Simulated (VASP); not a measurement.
# HfO2 (R3m) in VASP: further runs, part 2 of 2

VASP 6.6.1.

**3. Electric field gradients, LDA (shortest bond scaled by 0.88)**

Contents of INCAR:

```
  PREC = Accurate
  ENCUT = 520
  EDIFF = 1E-8
  ISMEAR = -1
  SIGMA = 0.03
  LREAL = False
  LASPH = True
  NELM = 120
  ALGO = Normal
  ISIF = 2
  LWAVE = False
  LCHARG = False
  GGA = CA
  LEFG = True
  NBANDS = 18
  GGA_COMPAT = False
```

Contents of KPOINTS:

```
regular mesh
0
Gamma
  8 8 8
```

Contents of POSCAR:

```
HfO2
1.0
    0.0000000000      2.5575000000      2.5575000000
    2.5575000000      0.0000000000      2.5575000000
    2.5575000000      2.5575000000      0.0000000000
Hf O
1 2
Direct
   -0.0450000000      0.0150000000      0.0150000000
    0.2950000000      0.2350000000      0.2350000000
    0.7500000000      0.7500000000      0.7500000000
```

Potentials or basis: VASP PAW LDA potentials, release 64 (Hf_pv, O).

On the command line:

```bash
$ cat potpaw_LDA.64/Hf_pv/POTCAR potpaw_LDA.64/O/POTCAR > POTCAR
$ mpirun -np 1 vasp_std > vasp.out
```

OUTCAR:

```text
PREC = Accurate
   ENCUT = 520
   EDIFF = 1E-8
   ISMEAR = -1
   LREAL = False
   LASPH = True
   NELM = 120
   ISIF = 2
   GGA = CA

 ion  position               nearest neighbor table
   1  0.955  0.015  0.015-   2 1.95   3 2.17   3 2.17   3 2.17   2 2.32   2 2.32   2 2.32   3 2.35

   2  0.295  0.235  0.235-   1 1.95   1 2.32   1 2.32   1 2.32
   3  0.750  0.750  0.750-   1 2.17   1 2.17   1 2.17   1 2.35

  LATTYP: Found a face centered cubic cell.
 ALAT       =     5.1150000000

  Lattice vectors:

 A1 = (   0.0000000000,   2.5575000000,   2.5575000000)
 A2 = (   2.5575000000,   0.0000000000,   2.5575000000)
 A3 = (   2.5575000000,   2.5575000000,   0.0000000000)

Analysis of symmetry for initial positions (statically):
=====================================================================
 Subroutine PRICEL returns:
 Original cell was already a primitive cell.

 Routine SETGRP: Setting up the symmetry group for a
 face centered cubic supercell.

 Subroutine GETGRP returns: Found  6 space group operations
 (whereof  6 operations were pure point group operations)
 out of a pool of 48 trial point group operations.

The static configuration has the point symmetry C_3v.

Analysis of symmetry for dynamics (positions and initial velocities):
=====================================================================
 Subroutine PRICEL returns:
 Original cell was already a primitive cell.

 Routine SETGRP: Setting up the symmetry group for a
 face centered cubic supercell.

 Subroutine GETGRP returns: Found  6 space group operations
 (whereof  6 operations were pure point group operations)
 out of a pool of 48 trial point group operations.

The dynamic configuration has the point symmetry C_3v.

 Subroutine INISYM returns: Found  6 space group operations
 (whereof  6 operations are pure point group operations),
 and found     1 'primitive' translations

----------------------------------------------------------------------------------------

                                     Primitive cell

  volume of cell :      33.4562

  direct lattice vectors                    reciprocal lattice vectors
     0.000000000  2.557500000  2.557500000    -0.195503421  0.195503421  0.195503421
     2.557500000  0.000000000  2.557500000     0.195503421 -0.195503421  0.195503421
     2.557500000  2.557500000  0.000000000     0.195503421  0.195503421 -0.195503421

  length of vectors
     3.616851186  3.616851186  3.616851186     0.338621859  0.338621859  0.338621859

  position of ions in fractional coordinates (direct lattice)
     0.955000000  0.015000000  0.015000000
     0.295000000  0.235000000  0.235000000
     0.750000000  0.750000000  0.750000000

  ion indices of the primitive-cell ions
   primitive index   ion index
                 1           1
                 2           2
                 3           3

[... 81 lines left out ...]
   PSTRESS=    0.0 pullay stress
   NELECT =      22.0000    total number of electrons
   NUPDOWN=      -1.0000    fix difference up-down
   EMIN   =  10.00;   EMAX   =-10.00  energy-range for DOS
   EFERMI =   0.00;   METHOD = LEGACY
   ISMEAR =    -1;   SIGMA  =   0.03  broadening in eV -4-tet -1-fermi 0-gaus
   EFERMI_NEDOS =   21; number of points for ismear=-14 and -15
   IALGO  =     38    algorithm
   IMIX   =      4    mixing-type and parameters
     AMIX     =   0.40;   BMIX     =  1.00
     AMIX_MAG =   1.60;   BMIX_MAG =  1.00
  volume/ion in A,a.u.               =      11.15        75.26
  Fermi-wavevector in a.u.,A,eV,Ry     =   1.423607  2.690227 27.574337  2.026657
  Thomas-Fermi vector in A             =   2.544186
   LORBIT       =      0    0 simple, 1 ext, 2 COOP (PROOUT), +10 PAW based schemes
   GGA     = CA    functional components
   LHFCALC =     F    Hartree Fock is set to
   AEXX    =    0.0000 exact exchange contribution
   IVDW    =     0    specifies the selected vdW correction
   LEPSILON=     F    determine dielectric tensor
   LRPA    =     F    only Hartree local field effects (RPA)
 non-spin polarized calculation
  energy-cutoff  :      520.00
  volume of cell :       33.46
 maximum number of plane-waves:       934
   NGX = 13   NGY = 13   NGZ = 13

 number of electron      21.9999996 magnetization

 Free energy of the ion-electron system (eV)
  ---------------------------------------------------
  ext. energy  EPLUGINS =         0.00000000
  ---------------------------------------------------
  free energy    TOTEN  =       -32.68526691 eV

  energy without entropy =      -32.68526691  energy(sigma->0) =      -32.68526691

 E-fermi :   4.4501     XC(G=0): -12.1558

 val. band max:        3.8084623657   @ k =   0.5000   0.5000   0.0000
 cond. band min:       7.4900361167   @ k =   0.5000   0.5000   0.0000
 fundamental gap:      3.6815737511
 Fermi energy:         4.4501318041

 k-point     1 :       0.0000    0.0000    0.0000
  band No.  band energies     occupation
      1     -25.7712      2.00000
      2     -25.6955      2.00000
      3     -25.6955      2.00000
      4     -14.5071      2.00000
      5     -11.6146      2.00000
      6      -1.4101      2.00000
[... 481 lines left out ...]
      5     -12.1782      2.00000
      6      -1.1305      2.00000
[... 10 lines left out ...]
     17      13.7829      0.00000
     18      16.0524      0.00000

 [... further k-points ...]

------------------------ aborting loop because EDIFF is reached ----------------------------------------

  FORCE on cell =-STRESS in cart. coord.  units (eV):
  Direction    XX          YY          ZZ          XY          YZ          ZX
  --------------------------------------------------------------------------------------
  -------------------------------------------------------------------------------------
  Total       -2.6708517     -2.6708517     -2.6708517     -1.0147005      1.0147005     -1.0147005
  in kB     -127.9037984   -127.9037984   -127.9037984    -48.5927553     48.5927553    -48.5927553
  external PRESSURE =    -127.9037984 kB  Pullay stress =       0.0000000 kB

 VOLUME and BASIS-vectors are now :
 -----------------------------------------------------------------------------
  energy-cutoff  :      520.00
  volume of cell :       33.46
      direct lattice vectors                 reciprocal lattice vectors
     0.000000000  2.557500000  2.557500000    -0.195503421  0.195503421  0.195503421
     2.557500000  0.000000000  2.557500000     0.195503421 -0.195503421  0.195503421
     2.557500000  2.557500000  0.000000000     0.195503421  0.195503421 -0.195503421

 POSITION                                       TOTAL-FORCE (eV/Angst)
 -----------------------------------------------------------------------------------
      0.07673      2.48077      2.48077        -0.993867      0.993867      0.993867
      1.20202      1.35548      1.35548         1.543058     -1.543058     -1.543058
      3.83625      3.83625      3.83625        -0.549192      0.549192      0.549192
 -----------------------------------------------------------------------------------
    total drift:                                0.000192     -0.000191     -0.000191

  FREE ENERGIE OF THE ION-ELECTRON SYSTEM (eV)
  ---------------------------------------------------
  free  energy   TOTEN  =       -32.6852669053 eV

  energy  without entropy=      -32.6852669053  energy(sigma->0) =      -32.68526691

 Electric field gradients (V/A^2)
---------------------------------------------------------------------
 ion       V_xx      V_yy      V_zz      V_xy      V_xz      V_yz
---------------------------------------------------------------------
   1       0.000    -0.000    -0.000    86.664    86.664   -86.665
   2      -0.002     0.001     0.001     0.781     0.781    -0.780
   3       0.000    -0.000    -0.000    10.406    10.406   -10.408
---------------------------------------------------------------------

 Electric field gradients after diagonalization (V/A^2)
 (convention: |V_zz| > |V_xx| > |V_yy|)
----------------------------------------------------------------------
 ion       V_xx      V_yy      V_zz     asymmetry (V_yy - V_xx)/ V_zz
----------------------------------------------------------------------
   1      86.664    86.664  -173.329       0.000
   2       0.781     0.780    -1.561       0.001
   3      10.408    10.405   -20.813       0.000
----------------------------------------------------------------------

           NMR quadrupolar parameters

 Cq : quadrupolar parameter    Cq=e*Q*V_zz/h
 eta: asymmetry parameters     (V_yy - V_xx)/ V_zz
 Q  : nuclear electric quadrupole moment in mb (millibarn)
----------------------------------------------------------------------
 ion       Cq(MHz)       eta       Q (mb)
----------------------------------------------------------------------
   1      -0.419       0.000       1.000
   2      -0.004       0.001       1.000
   3      -0.050       0.000       1.000
----------------------------------------------------------------------
```

OSZICAR:

```text
N       E                     dE             d eps       ncg     rms          rms(c)
DAV:   1     0.848618252399E+02    0.84862E+02   -0.12603E+04  2348   0.121E+03
DAV:   2    -0.343643324906E+02   -0.11923E+03   -0.11569E+03  2942   0.284E+02
DAV:   3    -0.383450448928E+02   -0.39807E+01   -0.39635E+01  2710   0.455E+01
DAV:   4    -0.383681110003E+02   -0.23066E-01   -0.23059E-01  2828   0.384E+00
DAV:   5    -0.383682528418E+02   -0.14184E-03   -0.14184E-03  2686   0.290E-01    0.519E+01
DAV:   6    -0.329358536949E+02    0.54324E+01   -0.20699E+01  2384   0.323E+01    0.425E+01
DAV:   7    -0.327558380545E+02    0.18002E+00   -0.81653E-01  2612   0.724E+00    0.287E+01
DAV:   8    -0.327066408781E+02    0.49197E-01   -0.29334E-01  2592   0.465E+00    0.855E+00
DAV:   9    -0.326855301129E+02    0.21111E-01   -0.51896E-02  2468   0.193E+00    0.268E+00
DAV:  10    -0.326852908092E+02    0.23930E-03   -0.24122E-03  2998   0.360E-01    0.125E-01
DAV:  11    -0.326852669375E+02    0.23872E-04   -0.16234E-04  2646   0.981E-02    0.132E-01
DAV:  12    -0.326852669597E+02   -0.22278E-07   -0.10954E-05  3108   0.252E-02    0.513E-03
DAV:  13    -0.326852668871E+02    0.72609E-07   -0.56898E-07  2682   0.712E-03    0.306E-03
DAV:  14    -0.326852668990E+02   -0.11848E-07   -0.76372E-08  2616   0.208E-03    0.242E-03
DAV:  15    -0.326852669053E+02   -0.63719E-08   -0.90584E-09  1838   0.864E-04
   1 F= -.32685267E+02 E0= -.32685267E+02  d E =-.484735E-11
```

stdout:

```text
POSCAR found type information on POSCAR HfO
 POSCAR found :  2 types and       3 ions
 scaLAPACK will be used
 LDA part: xc-table for (Slater(with rela. corr.)+CA(PZ))
 , standard interpolation
 POSCAR, INCAR and KPOINTS ok, starting setup
 FFT: planning ... GRIDC
 FFT: planning ... GRID_SOFT
 FFT: planning ... GRID
 WAVECAR not read
 entering main loop
ion   1

ion   2

ion   3
```

It took 27 s on 1 thread of Intel Xeon 8481C, shared host; peak memory 0.17 GiB.

What came out:

| Property | Result |
| --- | --- |
| Free energy | -32.6853 eV |
| Pressure | -12.8 GPa |
| Largest force | 2.673 eV/Å |
| Band gap on the k mesh | 3.68 eV |
| Largest electric field gradient by atom | Hf -173.3; O -1.6, -20.8 V/Å² |

Forces in eV/Å, atoms in the order of the input:
```
Hf  -0.994  0.994  0.994
O    1.543 -1.543 -1.543
O   -0.549  0.549  0.549
```

Electric field gradients, principal values (V/Å²):
```tsv
atom	least	middle	greatest (by size)
1 Hf	86.664	86.664	-173.329
2 O	0.780	0.781	-1.561
3 O	10.405	10.408	-20.813
```

Caveat: the cell differs from its parent crystal (shortest bond scaled by 0.88); the cell stands under tension; without QUAD_EFG the Cq values of the log hold for a quadrupole moment of 1 mb, not for the nuclei; spin-orbit coupling is left out, which moves the levels of the heavy elements; forces of over 1 eV/Å act on the atoms, so gaps and moduli don't describe the material at rest. A k mesh can miss the band edges.
